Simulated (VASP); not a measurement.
# Ti8CO16 (a cell with a defect) in VASP: a series of runs, part 2 of 3

VASP 6.6.1. Earlier steps stand in the parts before.

## (3) Single point, PBE

File INCAR:

```
SYSTEM = Ti8CO16
PREC = Accurate
ENCUT = 520
EDIFF = 1E-6
ISMEAR = -1
SIGMA = 0.01
LREAL = .False.
LASPH = .True.
NELM = 120
ALGO = Normal
ISIF = 2
LWAVE = .False.
LCHARG = .True.
GGA = PE
LELF = .True.
LVHAR = .True.
NBANDS = 116
GGA_COMPAT = .False.
```

File KPOINTS:

```
Automatic mesh
0
Gamma
  1 1 1
  0 0 0
```

File POSCAR:

```
Ti8CO16
1.0
    4.6433106200      4.6433106200      0.0000000000
   -4.6433106200      4.6433106200      0.0000000000
    0.0000000000      0.0000000000      5.9277319500
Ti O C
8 16 1
Direct
   -0.0065999476      0.4756487214     -0.0315057332
    0.5188363948      0.0513516845     -0.0321231742
   -0.0198419267      0.0273067037      0.2600593714
    0.4537549991      0.5303955960      0.2459729411
   -0.0414556268      0.4951250593      0.4634983253
    0.5373866566      0.0034096480      0.5177777685
    0.0270002948     -0.0203685408      0.7356608361
    0.4868474918      0.4864857509      0.7172302477
    0.1778405770      0.4432544061      0.2832815006
    0.7138509139     -0.0270888038      0.2227236936
   -0.0099686629      0.1885473670      0.0058710955
    0.4396375848      0.7310143850     -0.0108850932
    0.0876519682      0.7764720343      0.0455217367
    0.5119654920      0.3225993264      0.0104284866
    0.3028191830     -0.0241896653      0.2270744769
    0.7830697431      0.5346005250      0.2455450590
    0.2001732482      0.4701105224      0.7724579134
    0.7236536579     -0.0344965513      0.7656330349
   -0.0381857816      0.1914601940      0.5211990491
    0.4796799047      0.7082867614      0.5186852705
    0.0171475260      0.7845591808      0.5241362087
    0.5181706388      0.3042922968      0.4820944746
    0.3092750529      0.0381924497      0.7264845371
    0.7891927320      0.5126870141      0.7684337210
    0.2845335271      0.7818022468      0.1382696492
```

Potentials or basis: VASP PAW PBE potentials, release 64 (Ti_sv, O, C).

Started as:

```
$ cat potpaw_PBE.64/Ti_sv/POTCAR potpaw_PBE.64/O/POTCAR potpaw_PBE.64/C/POTCAR > POTCAR
$ mpirun -np 1 vasp_gam > vasp.out
```

OUTCAR:

```text
SYSTEM = Ti8CO16
   PREC = Accurate
   ENCUT = 520
   EDIFF = 1E-6
   ISMEAR = -1
   LREAL = .False.
   LASPH = .True.
   NELM = 120
   ISIF = 2
   GGA = PE

 ion  position               nearest neighbor table
   1  0.993  0.476  0.968-  17 1.79  24 1.81  11 1.90  13 2.12  16 2.18   9 2.23
   2  0.519  0.051  0.968-  14 1.80  18 1.89  23 1.99  10 2.05  15 2.15  12 2.17   6 2.69
   3  0.980  0.027  0.260-  10 1.80  11 1.84  19 1.89  15 2.15  13 2.20  21 2.25   7 2.85
   4  0.454  0.530  0.246-   9 1.91  14 1.99  20 2.00  12 2.02  22 2.08  25 2.09  16 2.16   8 2.82

   5  0.959  0.495  0.463-  16 1.75   9 1.83  21 1.97  19 2.02  24 2.13  17 2.43
   6  0.537  0.003  0.518-  18 1.93  23 1.96  20 1.97  22 1.99  10 2.11  15 2.32   2 2.69
   7  0.027  0.980  0.736-  21 1.79  23 1.89  19 1.93  18 2.00  11 2.12  13 2.30   3 2.85
   8  0.487  0.486  0.717-  22 1.85  20 1.87  17 1.91  24 2.02  14 2.05  12 2.30   4 2.82
   9  0.178  0.443  0.283-   5 1.83   4 1.91   1 2.23
  10  0.714  0.973  0.223-   3 1.80   2 2.05   6 2.11
  11  0.990  0.189  0.006-   3 1.84   1 1.90   7 2.12
  12  0.440  0.731  0.989-  25 1.39   4 2.02   2 2.17   8 2.30
  13  0.088  0.776  0.046-  25 1.41   1 2.12   3 2.20   7 2.30
  14  0.512  0.323  0.010-   2 1.80   4 1.99   8 2.05
  15  0.303  0.976  0.227-  25 1.38   2 2.15   3 2.15   6 2.32
  16  0.783  0.535  0.246-   5 1.75   4 2.16   1 2.18
  17  0.200  0.470  0.772-   1 1.79   8 1.91   5 2.43
  18  0.724  0.966  0.766-   2 1.89   6 1.93   7 2.00
  19  0.962  0.191  0.521-   3 1.89   7 1.93   5 2.02
  20  0.480  0.708  0.519-   8 1.87   6 1.97   4 2.00
  21  0.017  0.785  0.524-   7 1.79   5 1.97   3 2.25
  22  0.518  0.304  0.482-   8 1.85   6 1.99   4 2.08
  23  0.309  0.038  0.726-   7 1.89   6 1.96   2 1.99
  24  0.789  0.513  0.768-   1 1.81   8 2.02   5 2.13
  25  0.285  0.782  0.138-  15 1.38  12 1.39  13 1.41   4 2.09

  LATTYP: Found a simple tetragonal cell.
 ALAT       =     6.5666328531
 C/A-ratio  =     0.9027049452

  Lattice vectors:

 A1 = (   4.6433106200,   4.6433106200,   0.0000000000)
 A2 = (  -4.6433106200,   4.6433106200,   0.0000000000)
 A3 = (   0.0000000000,   0.0000000000,   5.9277319500)

Analysis of symmetry for initial positions (statically):
=====================================================================
 Subroutine PRICEL returns:
 Original cell was already a primitive cell.

 Routine SETGRP: Setting up the symmetry group for a
 simple tetragonal supercell.

 Subroutine GETGRP returns: Found  1 space group operations
 (whereof  1 operations were pure point group operations)
 out of a pool of 16 trial point group operations.

The static configuration has the point symmetry C_1 .

Analysis of symmetry for dynamics (positions and initial velocities):
=====================================================================
 Subroutine PRICEL returns:
 Original cell was already a primitive cell.

 Routine SETGRP: Setting up the symmetry group for a
 simple tetragonal supercell.

 Subroutine GETGRP returns: Found  1 space group operations
 (whereof  1 operations were pure point group operations)
 out of a pool of 16 trial point group operations.

The dynamic configuration has the point symmetry C_1 .

 Subroutine INISYM returns: Found  1 space group operations
 (whereof  1 operations are pure point group operations),
 and found     1 'primitive' translations

[... 93 lines left out ...]
 Found      1 irreducible k-points:

 Following reciprocal coordinates:
            Coordinates               Weight
  0.000000  0.000000  0.000000      1.000000
   k-points           NKPTS =      1   k-points in BZ     NKDIM =      1   number of bands    NBANDS=    116
   number of dos      NEDOS =    301   number of ions     NIONS =     25
   total plane-waves  NPLWV = 120000
   dimension x,y,z NGX =    50 NGY =   50 NGZ =   48
   dimension x,y,z NGXF=   100 NGYF=  100 NGZF=   96
   ions per type =               8  16   1
   NGX,Y,Z   is equivalent  to a cutoff of  12.66, 12.66, 13.46 a.u.
   NGXF,Y,Z  is equivalent  to a cutoff of  25.32, 25.32, 26.92 a.u.
 SYSTEM =  Ti8CO16
   PREC   = accura    normal or accurate (medium, high low for compatibility)
   ISTART =      0    job   : 0-new  1-cont  2-samecut
   ICHARG =      2    charge: 1-file 2-atom 10-const
   ISPIN  =      1    spin polarized calculation?
   LNONCOLLINEAR =      F non collinear calculations
   LSORBIT =      F    spin-orbit coupling
   LASPH  =      T    aspherical Exc in radial PAW
   ENCUT  =  520.0 eV  38.22 Ry    6.18 a.u.  12.21 12.21 11.02*2*pi/ulx,y,z
   NELM   =    120;   NELMIN=  2; NELMDL= -5     # of ELM steps
   EDIFF  = 0.1E-05   stopping-criterion for ELM
   LREAL  =      F    real-space projection
   EDIFFG = 0.1E-04   stopping-criterion for IOM
   NSW    =      0    number of steps for IOM
   IBRION =     -1    ionic relax: 0-MD 1-quasi-New 2-CG
   NFREE  =      0    steps in history (QN), initial steepest desc. (CG)
   ISIF   =      2    stress and relaxation
   ISYM   =      2    0-nonsym 1-usesym 2-fastsym
   POTIM  = 0.5000    time-step for ionic-motion
   TEBEG  =    0.0;   TEEND  =   0.0 temperature during run
   PSTRESS=    0.0 pullay stress
   NELECT =     196.0000    total number of electrons
   NUPDOWN=      -1.0000    fix difference up-down
   EMIN   =  10.00;   EMAX   =-10.00  energy-range for DOS
   EFERMI =   0.00;   METHOD = LEGACY
   ISMEAR =    -1;   SIGMA  =   0.01  broadening in eV -4-tet -1-fermi 0-gaus
   EFERMI_NEDOS =   21; number of points for ismear=-14 and -15
   IALGO  =     38    algorithm
   IMIX   =      4    mixing-type and parameters
     AMIX     =   0.40;   BMIX     =  1.00
     AMIX_MAG =   1.60;   BMIX_MAG =  1.00
  volume/ion in A,a.u.               =      10.22        69.00
  Fermi-wavevector in a.u.,A,eV,Ry     =   1.498427  2.831616 30.548925  2.245283
  Thomas-Fermi vector in A             =   2.610187
   LORBIT       =      0    0 simple, 1 ext, 2 COOP (PROOUT), +10 PAW based schemes
   GGA     = PE    functional components
   LHFCALC =     F    Hartree Fock is set to
   AEXX    =    0.0000 exact exchange contribution
   IVDW    =     0    specifies the selected vdW correction
   LEPSILON=     F    determine dielectric tensor
   LRPA    =     F    only Hartree local field effects (RPA)
 non-spin polarized calculation
  energy-cutoff  :      520.00
  volume of cell :      255.61
 maximum number of plane-waves:      3432
 NGX is ok and might be reduce to    50

 number of electron     196.0000001 magnetization

 Free energy of the ion-electron system (eV)
  ---------------------------------------------------
  ext. energy  EPLUGINS =         0.00000000
  ---------------------------------------------------
  free energy    TOTEN  =      -217.06282785 eV

  energy without entropy =     -217.06282713  energy(sigma->0) =     -217.06282749

 E-fermi :   7.3719     XC(G=0): -11.4227

 val. band max:        7.2358353682   @ k =   0.0000   0.0000   0.0000
 cond. band min:       7.5079931334   @ k =   0.0000   0.0000   0.0000
 fundamental gap:      0.2721577652
 Fermi energy:         7.3718781499

 k-point     1 :       0.0000    0.0000    0.0000
  band No.  band energies     occupation
      1     -51.5207      2.00000
      2     -51.4148      2.00000
      3     -51.3737      2.00000
      4     -51.3646      2.00000
      5     -51.3248      2.00000
      6     -50.9636      2.00000
[... 102 lines left out ...]
    109       8.4709      0.00000
    110       8.5113      0.00000
 [bands above 110 left out]

------------------------ aborting loop because EDIFF is reached ----------------------------------------

  FORCE on cell =-STRESS in cart. coord.  units (eV):
  Direction    XX          YY          ZZ          XY          YZ          ZX
  --------------------------------------------------------------------------------------
  -------------------------------------------------------------------------------------
  Total        6.0137021     20.8012074     15.0627051      0.0668679     -2.9692268      1.4278371
  in kB       37.6945416    130.3842396     94.4146810      0.4191355    -18.6114376      8.9498389
  external PRESSURE =      87.4978207 kB  Pullay stress =       0.0000000 kB

 VOLUME and BASIS-vectors are now :
 -----------------------------------------------------------------------------
  energy-cutoff  :      520.00
  volume of cell :      255.61
      direct lattice vectors                 reciprocal lattice vectors
     4.643310620  4.643310620  0.000000000     0.107681790  0.107681790  0.000000000
    -4.643310620  4.643310620  0.000000000    -0.107681790  0.107681790  0.000000000
     0.000000000  0.000000000  5.927731950     0.000000000  0.000000000  0.168698586

 POSITION                                       TOTAL-FORCE (eV/Angst)
 -----------------------------------------------------------------------------------
      2.40408      6.82125      5.74097        -0.020135      0.012435      0.103246
      2.17068      2.64756      5.73731         0.024488     -0.037894      0.039324
      4.42438      4.67797      1.54156         0.076304      0.044069     -0.001753
     -0.35587      4.56972      1.45806         0.043012      0.031062      0.008236
      2.15180      6.74984      2.74749         0.025524      0.008246      0.132376
      2.47942      2.51109      3.06925        -0.008570      0.004305     -0.064395
[... 17 lines left out ...]
      1.28390      6.04503      4.55507        -0.057320     -0.038546     -0.054535
     -2.30897      4.95133      0.81963         0.074385     -0.109778      0.104272
 -----------------------------------------------------------------------------------
    total drift:                               -0.001004     -0.000988     -0.000941

  FREE ENERGIE OF THE ION-ELECTRON SYSTEM (eV)
  ---------------------------------------------------
  free  energy   TOTEN  =      -217.0628278550 eV

  energy  without entropy=     -217.0628271324  energy(sigma->0) =     -217.06282749
```

Wall time 2.2 min (1 thread of Intel Xeon 8481C, shared host); peak memory 0.32 GiB.

Results:

```yaml
Free_energy: -217.0628 eV
Pressure: 8.7 GPa
Largest_force: 0.209 eV/Å
```

Forces on the atoms (eV/Å):
```
Ti  -0.020  0.012  0.103
Ti   0.024 -0.038  0.039
Ti   0.076  0.044 -0.002
Ti   0.043  0.031  0.008
Ti   0.026  0.008  0.132
Ti  -0.009  0.004 -0.064
Ti  -0.026  0.001  0.106
Ti   0.003  0.012  0.083
O    0.042  0.005 -0.039
O   -0.032 -0.065 -0.014
O   -0.003 -0.012 -0.024
O    0.122  0.077 -0.151
O   -0.108 -0.096 -0.061
O   -0.032  0.041  0.001
O   -0.106  0.125  0.083
O   -0.083 -0.054 -0.089
O    0.029  0.036 -0.055
O    0.032  0.011  0.001
O   -0.041  0.026  0.022
O   -0.033  0.031 -0.018
O    0.043 -0.044 -0.066
O    0.033 -0.024 -0.048
O    0.002  0.017  0.001
O   -0.057 -0.039 -0.055
C    0.074 -0.110  0.104
```

Levels at points of the mesh, in eV from the Fermi level:
| k point | band 95 | band 96 | band 97 | band 98 | band 99 | band 100 | band 101 | band 102 |
| --- | --- | --- | --- | --- | --- | --- | --- | --- |
| (0.00, 0.00, 0.00) | -3.17 | -2.76 | -1.23 | -0.14 | 0.14 | 0.19 | 0.31 | 0.52 |

Caveat: the k points lie up to 1.06 Å⁻¹ apart, too coarse for converged energies, forces and pressures.

(Continued in part 3 of 3.)
